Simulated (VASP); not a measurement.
Input of a VASP 6.6.1 run:

The input INCAR:

```
PREC = Accurate ; ENCUT = 500
EDIFF = 1E-6 ; ISMEAR = 0
SIGMA = 0.02 ; LREAL = False
LASPH = True ; NELM = 120
ALGO = Normal ; ISIF = 2
LWAVE = False ; LCHARG = True
GGA = PS ; LELF = True
LVHAR = True ; NBANDS = 11
GGA_COMPAT = False
```

Contents of KPOINTS:

```
regular mesh
0
Gamma
  9 9 11
```

Contents of POSCAR:

```
AlAs
1.0
    4.0010046249      0.0000000000      0.0000210222
   -2.0005023124      3.4649716459     -0.0000210222
    2.0005195861     -1.1550005215      3.2813668609
Al As
1 1
Direct
   -0.0002273431      0.0002273431      0.0006814806
    0.7502273431      0.2497726569      0.7493185194
```

Potentials or basis: VASP PAW PBE potentials, release 64 (Al, As).

Launch:

```sh
$ cat potpaw_PBE.64/Al/POTCAR potpaw_PBE.64/As/POTCAR > POTCAR
$ mpirun -np 1 vasp_std > vasp.out
```

(1) Predict the pressure.

(2) Predict the band gap on the k mesh.

## Answers

(1) 0.6 GPa.

(2) 1.37 eV (least direct gap 1.94 eV).

Caveat: the PAW data sets were made with another functional, which shifts forces and pressure a little.

Cost: the PBEsol single point behind this (2 atoms in its input) took 4 min (wall time) on one MPI rank of Intel Xeon 8259CL. The host was shared, so the time is rough.
